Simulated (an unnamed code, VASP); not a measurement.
## BaTe in VASP and in the unnamed code

```
Ba Te
1.0
     4.91815    0.00000    0.00000
    -2.45907    4.25924    0.00000
     0.00000    0.00000   33.60194
Ba Te
8 8
Direct
  0.00000 0.00000 0.00203
  0.33333 0.66667 0.12701
  0.66667 0.33333 0.25014
  0.00000 0.00000 0.37500
  0.66667 0.33333 0.49986
  0.33333 0.66667 0.62299
  0.00000 0.00000 0.74797
  0.33333 0.66667 0.87500
  0.66667 0.33333 0.06539
  0.00000 0.00000 0.18857
  0.33333 0.66667 0.31174
  0.33333 0.66667 0.43826
  0.00000 0.00000 0.56143
  0.66667 0.33333 0.68461
  0.66667 0.33333 0.81144
  0.66667 0.33333 0.93856
```

Alike in both runs: functional PBE; k mesh 6 × 6 × 2; occupations gaussian, width 0.02 eV; no spin polarisation.

The unnamed code relaxed the structure, and its values are those at the end. VASP's run is a single point on that final structure, the one shown.

```csv
,VASP,unnamed code
version,VASP 6.6.1,unnamed code
potentials or method,"VASP PAW PBE potentials, release 64 (Ba_sv, Te)","scalar-relativistic, plane waves, PAW"
plane-wave cutoff (eV),520,420
valence electrons in the cell,128,208
```

|  | VASP | unnamed code | unnamed code less VASP |
| --- | --- | --- | --- |
| gap on the k mesh at the Fermi level (eV) | 1.42 | 1.49 | +0.067 |
| least direct gap on the mesh (eV) | 1.74 | 1.78 | +0.045 |
| pressure (GPa) | 0.3 | 0.0 | -0.32 |

The functional is the same, so the differences come from potentials, cutoffs and numerics. VASP's potentials hold 128 valence electrons a cell and the unnamed code's 208, so a difference there can come from the potentials and not from the codes.

Spin-orbit coupling is off throughout.

How long it took:

|  | VASP | unnamed code |
| --- | --- | --- |
| wall time | not given | 9.9 min |
| run on | 2 cores (one MPI rank each) | 1 thread |
| processor | Intel Xeon Platinum 8259CL (Skylake/Cascade Lake) | Intel Xeon Platinum 8488C (Sapphire Rapids) |
| launch command | `mpirun -np 2 vasp_std > vasp.out` | `dft run input.yaml --threads 1 --pin off --max-ram 2560MiB --backend cpu --events-out ev --progress --plain --runs-dir out` |

Each run was timed once on a host shared with other jobs, which can slow it. The unnamed code's time covers its whole relaxation, of 5 steps. The unnamed code was a development build.
